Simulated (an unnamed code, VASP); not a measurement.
## Two plane-wave programs on Zr2OF2

```
Zr O F
1.0
     6.24222    0.00000    0.00000
     0.00000    6.24222    0.00000
     0.00000    0.00000    3.49646
Zr O F
4 2 4
Direct
  0.62113 0.12113 0.00000
  0.37887 0.87887 0.00000
  0.87887 0.62113 0.00000
  0.12113 0.37887 0.00000
  0.00000 0.00000 0.00000
  0.50000 0.50000 0.00000
  0.17914 0.67914 0.50000
  0.82086 0.32086 0.50000
  0.32086 0.17914 0.50000
  0.67914 0.82086 0.50000
```

Change from the starting cell: species swapped into the Y2InGe2 type (P4/mbm, No. 127).

Alike in both runs: task relaxation of cell and atoms; functional PBE; k mesh 4 × 4 × 6; occupations gaussian, width 0.1 eV; no spin polarisation.

|  | VASP | unnamed code |
| --- | --- | --- |
| version | VASP 6.6.1 | unnamed code |
| potentials or method | VASP PAW PBE potentials, release 64 (Zr_sv, O, F) | scalar-relativistic, plane waves, PAW |
| plane-wave cutoff (eV) | 600 | 420 |
| valence electrons in the cell | 88 | 88 |

|  | VASP | unnamed code | unnamed code less VASP |
| --- | --- | --- | --- |
| gap on the k mesh at the Fermi level, each at its own relaxed structure (eV) | none | none | - |
| relaxed volume (Å³/atom) | 15.47 | 15.52 | +0.051 |
| relaxed length of the cell vector where the two differ most in proportion (Å) | 4.218 | 4.224 | +0.0067 |

A gap of «none» marks a metal or a gap that the smearing closes.

Time and hardware:

|  | VASP | unnamed code |
| --- | --- | --- |
| wall time | not given | 265 s |
| run on | 1 core | 1 thread |
| processor | virtual AMD Turin | Arm Neoverse V1 |
| launch command | `mpirun -np 1 vasp_std > vasp.out` | `dft run input.yaml --threads 1 --pin off --max-ram 2560MiB --backend cpu --events-out ev --progress --plain --runs-dir out` |

Each time is that of a single run on a host shared with other jobs, which can slow it. The unnamed code's time covers its whole relaxation, of 16 steps. The unnamed code was a development build. These times show the scale of the cost.
